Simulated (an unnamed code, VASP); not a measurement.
One calculation of WC, two programs

```xyz
2
Lattice="2.9100 0.0000 0.0000 -1.4550 2.5201 0.0000 0.0000 0.0000 2.8400" Properties=species:S:1:pos:R:3 pbc="T T T"
W     0.0000    0.0000    0.0000
C     0.0000    1.6801    1.4200
```

Alike in both runs: task relaxation of cell and atoms; functional PBEsol; k mesh 30 × 30 × 26; occupations gaussian, width 0.2 eV; no spin polarisation.

|  | VASP | unnamed code |
| --- | --- | --- |
| version | VASP 6.6.1 | unnamed code |
| potentials or method | VASP PAW PBE potentials, release 64 (W_sv, C) | scalar-relativistic, plane waves, PAW |
| plane-wave cutoff (eV) | 600 | 420 |
| valence electrons in the cell | 18 | 18 |

VASP gave:

* gap on the k mesh at the Fermi level, each at its own relaxed structure (eV): none
* relaxed volume (Å³/atom): 10.32
* relaxed length of the cell vector where the two differ most in proportion (Å): 2.830

Q: What did the unnamed code give for the same quantities?

A: gap on the k mesh at the Fermi level, each at its own relaxed structure (eV): none; relaxed volume (Å³/atom): 10.29; relaxed length of the cell vector where the two differ most in proportion (Å): 2.827.

VASP's potentials were made for PBE, not for PBEsol. A gap of «none» marks a metal or a gap that the smearing closes.

Spin-orbit coupling is off throughout.

Cost of the runs:

|  | VASP | unnamed code |
| --- | --- | --- |
| wall time | not given | 72 s |
| run on | 1 core | 8 threads |
| processor | AMD EPYC 7R43 (Zen 3) | Arm Neoverse N1 |
| launch command | `mpirun -np 1 vasp_std > vasp.out` | `dft run input.yaml --threads 8 --pin off --max-ram 24576MiB --backend cpu --events-out ev --progress --plain --runs-dir out` |

Each time is that of a single run on a shared host, so it is rough. The unnamed code's time covers its whole relaxation, of 8 steps. The unnamed code was a development build.
